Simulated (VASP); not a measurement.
# SiC in VASP: further runs

The runs below take SiC through single point, with r2SCAN.

Program: VASP 6.6.1. These are calculated values, not measurements. Logs are shortened: lines on timing, memory, paths and dates and some standing lists are left out, and cuts for length are marked.

### Step 1. The cell of the first run

The cell holds a slab with vacuum, 2 atoms: a = 3.083 Å, b = 3.083 Å, c = 28.000 Å, α = 90.00°, β = 90.00°, γ = 120.00°.

### Step 2. Single point, r2SCAN

The input, POSCAR:

```
SiC
1.0
    3.0830000000      0.0000000000      0.0000000000
   -1.5415000000      2.6699563199      0.0000000000
    0.0000000000      0.0000000000     28.0000000000
C Si
1 1
Direct
    0.3333333333      0.6666666667      0.5153035714
    0.6666666667      0.3333333333      0.4846964286
```

The input, INCAR.step1:

```
SYSTEM = SiC
PREC = Accurate ; ENCUT = 580
ISMEAR = 0 ; SIGMA = 0.02
LREAL = .False. ; LASPH = .True.
NELM = 120 ; LDIPOL = .True.
IDIPOL = 3 ; DIPOL = 0.5 0.5 0.500
NBANDS = 11 ; GGA = PE
ALGO = Normal ; EDIFF = 1E-5
LWAVE = .True. ; LCHARG = .False.
GGA_COMPAT = .False. ; NELMDL = -8
```

The input, INCAR.step2:

```
SYSTEM = SiC
PREC = Accurate ; ENCUT = 580
EDIFF = 1E-6 ; ISMEAR = 0
SIGMA = 0.02 ; LREAL = .False.
LASPH = .True. ; NELM = 120
ALGO = Normal ; ISIF = 2
LWAVE = .False. ; LCHARG = .True.
LDIPOL = .True. ; IDIPOL = 3
DIPOL = 0.5 0.5 0.500 ; METAGGA = R2SCAN
LMIXTAU = .True. ; LELF = .True.
LVHAR = .True. ; LVACPOTAV = .True.
NBANDS = 11 ; ISTART = 1
GGA_COMPAT = .False.
```

The input, KPOINTS:

```
regular mesh
0
Gamma
  9 9 1
  0 0 0
```

Potentials or basis: VASP PAW PBE potentials, release 64 (C, Si).

Run with:

```bash
> cat potpaw_PBE.64/C/POTCAR potpaw_PBE.64/Si/POTCAR > POTCAR
> cp INCAR.step1 INCAR
> mpirun -np 1 vasp_std > vasp.out
> cp INCAR.step2 INCAR
> mpirun -np 1 vasp_std > vasp.out
```

OUTCAR:

```text
SYSTEM = SiC
   PREC = Accurate
   ENCUT = 580
   EDIFF = 1E-6
   ISMEAR = 0
   LREAL = .False.
   LASPH = .True.
   NELM = 120
   ISIF = 2
   METAGGA = R2SCAN
   ISTART = 1

 ion  position               nearest neighbor table
   1  0.333  0.667  0.515-   2 1.98   2 1.98   2 1.98
   2  0.667  0.333  0.485-   1 1.98   1 1.98   1 1.98

  LATTYP: Found a hexagonal cell.
 ALAT       =     3.0830000000
 C/A-ratio  =     9.0820629257

  Lattice vectors:

 A1 = (   3.0830000000,   0.0000000000,   0.0000000000)
 A2 = (  -1.5415000000,   2.6699563199,   0.0000000000)
 A3 = (   0.0000000000,   0.0000000000,  28.0000000000)

Analysis of symmetry for initial positions (statically):
=====================================================================
 Subroutine PRICEL returns:
 Original cell was already a primitive cell.

 Routine SETGRP: Setting up the symmetry group for a
 hexagonal supercell.

 Subroutine GETGRP returns: Found  6 space group operations
 (whereof  6 operations were pure point group operations)
 out of a pool of 24 trial point group operations.

The static configuration has the point symmetry C_3v.

Analysis of symmetry for dynamics (positions and initial velocities):
=====================================================================
 Subroutine PRICEL returns:
 Original cell was already a primitive cell.

 Routine SETGRP: Setting up the symmetry group for a
 hexagonal supercell.

 Subroutine GETGRP returns: Found  6 space group operations
 (whereof  6 operations were pure point group operations)
 out of a pool of 24 trial point group operations.

The dynamic configuration has the point symmetry C_3v.

 Subroutine INISYM returns: Found  6 space group operations
 (whereof  6 operations are pure point group operations),
 and found     1 'primitive' translations

----------------------------------------------------------------------------------------

                                     Primitive cell

  volume of cell :     230.4813

  direct lattice vectors                    reciprocal lattice vectors
     3.083000000  0.000000000  0.000000000     0.324359390  0.187268981  0.000000000
    -1.541500000  2.669956320  0.000000000     0.000000000  0.374537962  0.000000000
     0.000000000  0.000000000 28.000000000     0.000000000  0.000000000  0.035714286

  length of vectors
     3.083000000  3.083000000 28.000000000     0.374537962  0.374537962  0.035714286
[... 77 lines left out ...]
   TEBEG  =    0.0;   TEEND  =   0.0 temperature during run
   PSTRESS=    0.0 pullay stress
   NELECT =       8.0000    total number of electrons
   NUPDOWN=      -1.0000    fix difference up-down
   EMIN   =  10.00;   EMAX   =-10.00  energy-range for DOS
   EFERMI =   0.00;   METHOD = LEGACY
   ISMEAR =     0;   SIGMA  =   0.02  broadening in eV -4-tet -1-fermi 0-gaus
   EFERMI_NEDOS =   21; number of points for ismear=-14 and -15
   IALGO  =     38    algorithm
   IMIX   =      4    mixing-type and parameters
     AMIX     =   0.40;   BMIX     =  1.00
     AMIX_MAG =   1.60;   BMIX_MAG =  1.00
  volume/ion in A,a.u.               =     115.24       777.68
  Fermi-wavevector in a.u.,A,eV,Ry     =   0.534023  1.009156  3.880110  0.285180
  Thomas-Fermi vector in A             =   1.558238
   LORBIT       =      0    0 simple, 1 ext, 2 COOP (PROOUT), +10 PAW based schemes
   METAGGA = R2SCAN    functional components
   LHFCALC =     F    Hartree Fock is set to
   AEXX    =    0.0000 exact exchange contribution
   IVDW    =     0    specifies the selected vdW correction
   LEPSILON=     F    determine dielectric tensor
   LRPA    =     F    only Hartree local field effects (RPA)
 non-spin polarized calculation
 Gauss-broadening in eV      SIGMA  =   0.02
  energy-cutoff  :      580.00
  volume of cell :      230.48
 maximum number of plane-waves:      7410
   NGX = 13   NGY = 13   NGZ =109

 number of electron       8.0000000 magnetization

 dipolmoment           0.000000      0.000000      0.103295 electrons x Angstroem

 Free energy of the ion-electron system (eV)
  ---------------------------------------------------
  ext. energy  EPLUGINS =         0.00000000
  ---------------------------------------------------
  free energy    TOTEN  =       -15.76493294 eV

  energy without entropy =      -15.76406610  energy(sigma->0) =      -15.76449952

 E-fermi :  -3.2904     XC(G=0):  -1.6399

 val. band max:       -3.5671853450   @ k =   0.1111   0.0000   0.0000
 cond. band min:      -3.2857967383   @ k =   0.0000   0.0000   0.0000
 fundamental gap:      0.2813886067
 Fermi energy:        -3.2904113070

 k-point     1 :       0.0000    0.0000    0.0000
  band No.  band energies     occupation
      1     -17.5124      2.00000
      2      -8.9221      2.00000
      3      -3.2858      0.74420
      4      -3.2858      0.74419
      5      -2.9660      0.00000
      6       0.1517      0.00000
      7       0.6297      0.00000
      8       1.5060      0.00000
      9       2.3430      0.00000
     10       2.7389      0.00000
     11       2.9802      0.00000
[... 141 lines left out ...]
 k-point    12 :       0.3333    0.3333    0.0000
  band No.  band energies     occupation
      1     -13.8398      2.00000
      2     -10.2527      2.00000
      3      -8.3647      2.00000
      4      -4.3597      2.00000
      5      -3.2314      0.00003
      6       0.2176      0.00000
      7       3.1665      0.00000
      8       6.4333      0.00000
      9       6.7878      0.00000
     10       7.1592      0.00000
     11       7.3495      0.00000

------------------------ aborting loop because EDIFF is reached ----------------------------------------

  FORCE on cell =-STRESS in cart. coord.  units (eV):
  Direction    XX          YY          ZZ          XY          YZ          ZX
  --------------------------------------------------------------------------------------
  -------------------------------------------------------------------------------------
  Total       -1.2787154     -1.2787154     -5.1614963      0.0000000     -0.0000000      0.0000000
  in kB       -8.8889153     -8.8889153    -35.8798392      0.0000000     -0.0000000      0.0000000
  external PRESSURE =     -17.8858900 kB  Pullay stress =       0.0000000 kB

 VOLUME and BASIS-vectors are now :
 -----------------------------------------------------------------------------
  energy-cutoff  :      580.00
  volume of cell :      230.48
      direct lattice vectors                 reciprocal lattice vectors
     3.083000000  0.000000000  0.000000000     0.324359390  0.187268981  0.000000000
    -1.541500000  2.669956320  0.000000000     0.000000000  0.374537962  0.000000000
     0.000000000  0.000000000 28.000000000     0.000000000  0.000000000  0.035714286

 POSITION                                       TOTAL-FORCE (eV/Angst)
 -----------------------------------------------------------------------------------
     -0.00000      1.77997     14.42850         0.000000     -0.000000     -6.011046
      1.54150      0.88999     13.57150        -0.000000      0.000000      6.011046
 -----------------------------------------------------------------------------------
    total drift:                               -0.000000      0.000000     -0.000154

  FREE ENERGIE OF THE ION-ELECTRON SYSTEM (eV)
  ---------------------------------------------------
  free  energy   TOTEN  =       -15.7649329449 eV

  energy  without entropy=      -15.7640661030  energy(sigma->0) =      -15.76449952

 vacuum level on the upper side and lower side of the slab         2.336         0.065
```

Wall time 1.9 min (1 thread of Intel Xeon 6975P-C (Granite Rapids), shared host); peak memory 0.41 GiB.

What came out:

```
Free energy            : -15.7649 eV
Largest force          : 6.011 eV/Å
Band gap on the k mesh : 0.01 eV (least direct gap 0.32 eV)
```

Forces on the atoms (eV/Å):
```
C    0.000  0.000 -6.011
Si   0.000  0.000  6.011
```

Caveat: the smearing spreads over this small gap; semilocal functionals underestimate gaps, and a narrow one can read as zero; the PAW data sets were made with another functional, which shifts forces and pressure a little.

(Part 1 of 2 ends here.)

The gap in the log of VASP goes by the Fermi energy; the results here count the filled bands.